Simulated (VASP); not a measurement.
Input of a VASP 6.6.1 run:

INCAR

```
SYSTEM = CsI
  ALGO = Normal
  EDIFF = 1E-6
  ENCUT = 500
  GGA = PS
  GGA_COMPAT = .False.
  ISIF = 2
  ISMEAR = 0
  LASPH = .True.
  LCHARG = .False.
  LREAL = .False.
  LWAVE = .False.
  NBANDS = 15
  NELM = 120
  PREC = Accurate
  SIGMA = 0.02
```

Contents of KPOINTS:

```
k-points
0
Gamma
  6 6 6
  0 0 0
```

Contents of POSCAR:

```
CsI
1.0
    4.4428967630      0.0000000000      0.0000000000
    0.0000000000      4.4428967630      0.0000000000
    0.0000000000      0.0000000000      4.4428967630
Cs I
1 1
Direct
    0.0000000000      0.0000000000      0.0000000000
    0.5000000000      0.5000000000      0.5000000000
```

Potentials or basis: VASP PAW PBE potentials, release 64 (Cs_sv, I).

Run with:

```sh
$ cat potpaw_PBE.64/Cs_sv/POTCAR potpaw_PBE.64/I/POTCAR > POTCAR
$ mpirun -np 1 vasp_std > vasp.out
```

**Question.** Predict the band gap on the k mesh.

**Answer.** 3.93 eV (least direct gap 4.00 eV).

**Question.** What does it give for the pressure?

**Answer.** 0.7 GPa.

Caveat: the cell differs from its parent crystal (strained); the PAW data sets were made with another functional, which shifts forces and pressure a little; spin-orbit coupling is left out, which moves the levels of the heavy elements. A k mesh can miss the band edges.

Time and hardware: the PBEsol single point behind this (2 atoms in its input) needed 27 s of wall time on one MPI rank of Intel Xeon 8259CL. The host was shared with other jobs, which can slow a run.
